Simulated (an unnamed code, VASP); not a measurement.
Two plane-wave programs on Y2Si2F

Contents of INCAR:

```
SYSTEM = Y2Si2F
PREC = Accurate
ENCUT = 600
EDIFF = 1E-6
ISMEAR = 0
SIGMA = 0.1
LREAL = .FALSE.
LASPH = .TRUE.
NELM = 100
ALGO = Normal
ISIF = 3
LWAVE = .FALSE.
LCHARG = .FALSE.
GGA = PE
IBRION = 2
NSW = 90
EDIFFG = -0.04
```

The input KPOINTS:

```
regular mesh
0
G
  6 6 2
  0 0 0
```

The input POSCAR:

```
Y2Si2F
1.0
    3.6719547451      0.0000000000      0.0000000000
    0.0000000000      3.6719547451      0.0000000000
    0.0000000000      0.0000000000      7.7577572827
Y Si F
2 2 1
Direct
    0.5000000000      0.5000000000      0.2261879690
    0.5000000000      0.5000000000      0.7738120310
    0.0000000000      0.5000000000      0.5000000000
    0.5000000000      0.0000000000      0.5000000000
    0.0000000000      0.0000000000      0.0000000000
```

Input for the unnamed code:

```yaml
crystal:
  lattice:
    - [3.6719547451, 0.0, 0.0]
    - [0.0, 3.6719547451, 0.0]
    - [0.0, 0.0, 7.7577572827]
  atoms:
    - { symbol: "Y", position: [0.5, 0.5, 0.226187969] }
    - { symbol: "Y", position: [0.5, 0.5, 0.773812031] }
    - { symbol: Si, position: [0.0, 0.5, 0.5] }
    - { symbol: Si, position: [0.5, 0.0, 0.5] }
    - { symbol: F, position: [0.0, 0.0, 0.0] }
basis:
  ecutwfc: 420
kpoints:
  mp_grid: { grid: [6, 6, 2] }
hamiltonian:
  xc: pbe
scf:
  occupations: { method: gaussian, width: 0.1 }
  lower_state_search: "off"
output:
  forces: true
  stress: true
  eigenvalues: true
relax:
  adjacent_minimum: "off"
  f_tol: 0.04
  max_steps: 70
  cell: { stress_tol: 0.4 }
```

Change from the starting cell: species swapped into the CeMg2Si2 type (P4/mmm, No. 123).

Alike in both runs: task relaxation of cell and atoms; functional PBE; k mesh 6 × 6 × 2; occupations gaussian, width 0.1 eV; no spin polarisation.

|  | VASP | unnamed code |
| --- | --- | --- |
| version | VASP 6.6.1 | unnamed code |
| potentials or method | VASP PAW PBE potentials, release 64 (Y_sv, Si, F) | scalar-relativistic, plane waves, PAW |
| plane-wave cutoff (eV) | 600 | 420 |
| valence electrons in the cell | 37 | 37 |

```tsv
	VASP	unnamed code	unnamed code less VASP
gap on the k mesh at the Fermi level, each at its own relaxed structure (eV)	none	none	-
relaxed volume (Å³/atom)	20.95	21.07	+0.120
relaxed length of the cell vector where the two differ most in proportion (Å)	3.649	3.659	+0.0096
```

A gap of «none» marks a metal or a gap that the smearing closes.

The k mesh is coarse, so the values compare programs but aren't converged.

How long it took:

|  | unnamed code | VASP |
| --- | --- | --- |
| wall time | 5.8 s | not given |
| run on | 1 thread | 1 core |
| processor | AMD EPYC 9R45 (Zen 5) | AMD EPYC 7R13 (Zen 3) |
| launch command | `dft run input.yaml --threads 1 --pin off --max-ram 2560MiB --backend cpu --events-out ev --progress --plain --runs-dir out` | `mpirun -np 1 vasp_std > vasp.out` |

Each run was timed once on a shared host, so it is rough. The unnamed code's time covers its whole relaxation, of 4 steps. The unnamed code was a development build.
